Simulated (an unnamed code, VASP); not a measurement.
**CdHg2Se3: VASP beside the unnamed code**

```
Cd Hg Se
1.0
    -2.21284    2.21284    9.36173
     2.21284   -2.21284    9.36173
     2.21284    2.21284   -9.36173
Cd Hg Se
1 2 3
Direct
  0.50000 0.50000 0.00000
  0.83396 0.83396 0.00000
  0.16604 0.16604 0.00000
  0.25000 0.75000 0.50000
  0.58185 0.08185 0.50000
  0.91815 0.41815 0.50000
```

Alike in both runs: functional PBE; k mesh 6 × 6 × 6; occupations gaussian, width 0.1 eV; no spin polarisation.

The unnamed code relaxed the structure, and its values are those at the end. VASP's run is a single point on that final structure, the one shown.

```csv
,VASP,unnamed code
version,VASP 6.6.1,unnamed code
potentials or method,"VASP PAW PBE potentials, release 64 (Cd, Hg, Se)","scalar-relativistic, plane waves, PAW"
plane-wave cutoff (eV),520,420
valence electrons in the cell,54,108
```

|  | VASP | unnamed code | unnamed code less VASP |
| --- | --- | --- | --- |
| gap on the k mesh at the Fermi level (eV) | none | none | - |
| pressure (GPa) | -0.1 | -0.3 | -0.20 |

A gap of «none» marks a metal or a gap that the smearing closes. VASP's potentials hold 54 valence electrons a cell and the unnamed code's 108, so a difference there can come from the potentials and not from the codes.

Neither program's run includes spin-orbit coupling.

Time and hardware:

- unnamed code: 60 s of wall time on 1 thread of an Intel Xeon 6975P-C (Granite Rapids), started by `dft run input.yaml --threads 1 --pin off --max-ram 2560MiB --backend cpu --events-out ev --progress --plain --runs-dir out`.

Each time is that of a single run on a host shared with other jobs, which can slow it. The unnamed code's time covers its whole relaxation, of 4 steps. The unnamed code was a development build. These times show the scale of the cost.
